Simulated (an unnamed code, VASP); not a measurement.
**SnTe in VASP and in the unnamed code**

The input INCAR:

```
PREC = Accurate
ENCUT = 520
EDIFF = 1E-7
ISMEAR = 0
SIGMA = 0.03
LREAL = F
LASPH = T
NELM = 80
ALGO = Normal
ISIF = 2
LWAVE = F
LCHARG = T
GGA = PE
LELF = T
LVHAR = T
NBANDS = 17
```

Contents of KPOINTS:

```
regular mesh
0
Gamma
  10 10 10
```

The input POSCAR:

```
SnTe
1.0
    0.0000000000      3.2061701262      3.2061701262
    3.2061701262      0.0000000000      3.2061701262
    3.2061701262      3.2061701262      0.0000000000
Sn Te
1 1
Direct
    0.0143473360     -0.0143473360     -0.0143473360
    0.4866522551      0.5133477449      0.5133477449
```

Input for the unnamed code:

```yaml
crystal:
  lattice:
    - [0.0, 3.2061701262, 3.2061701262]
    - [3.2061701262, 0.0, 3.2061701262]
    - [3.2061701262, 3.2061701262, 0.0]
  atoms:
    - { symbol: Sn, position: [0.014347336, -0.014347336, -0.014347336] }
    - { symbol: Te, position: [0.4866522551, 0.5133477449, 0.5133477449] }
basis:
  ecutwfc: 420
kpoints:
  mp_grid: { grid: [10, 10, 10] }
hamiltonian:
  xc: pbe
scf:
  occupations: { method: gaussian, width: 0.03 }
output:
  forces: true
  stress: true
  eigenvalues: true
```

Change from the starting cell: mode 1 frozen in at -0.092 Å, equal normal strain along x, y and z +0.0000.

Alike in both runs: task single point; functional PBE; k mesh 10 × 10 × 10; occupations gaussian, width 0.03 eV; no spin polarisation.

|  | VASP | unnamed code |
| --- | --- | --- |
| version | VASP 6.6.1 | unnamed code |
| potentials or method | VASP PAW PBE potentials, release 64 (Sn_d, Te) | scalar-relativistic, plane waves, PAW |
| plane-wave cutoff (eV) | 520 | 420 |
| valence electrons in the cell | 20 | 30 |

The unnamed code gave:

| Property | Result |
| --- | --- |
| gap on the k mesh at the Fermi level (eV) | 0.45 |
| least direct gap on the mesh (eV) | 0.45 |
| pressure (GPa) | 0.3 |
| traceless stress, the component that is largest in VASP (GPa) | 0.54 |
| rms of the force components (eV/Å) | 0.033 |

What did VASP give for the same quantities?

gap on the k mesh at the Fermi level (eV): 0.46; least direct gap on the mesh (eV): 0.46; pressure (GPa): 0.3; traceless stress, the component that is largest in VASP (GPa): 0.55; rms of the force components (eV/Å): 0.035.

Atom by atom the forces differ by 0.003 eV/Å (rms over components). VASP's potentials hold 20 valence electrons a cell and the unnamed code's 30, so a difference there can come from the potentials and not from the codes.

Neither program's run includes spin-orbit coupling.

Time and hardware:

|  | VASP | unnamed code |
| --- | --- | --- |
| wall time | not given | 14 s |
| run on | 1 core | 1 thread |
| processor | AMD EPYC 9R45 (Zen 5) | Arm Neoverse V1 |
| launch command | `mpirun -np 1 vasp_std > vasp.out` | `dft run input.yaml --threads 1 --pin off --max-ram 2048MiB --backend cpu --events-out ev --progress --plain --runs-dir out` |

Each run was timed once on a shared host, so it is rough. A run may also have computed things that aren't shown. The unnamed code was a development build. These times show the scale of the cost.
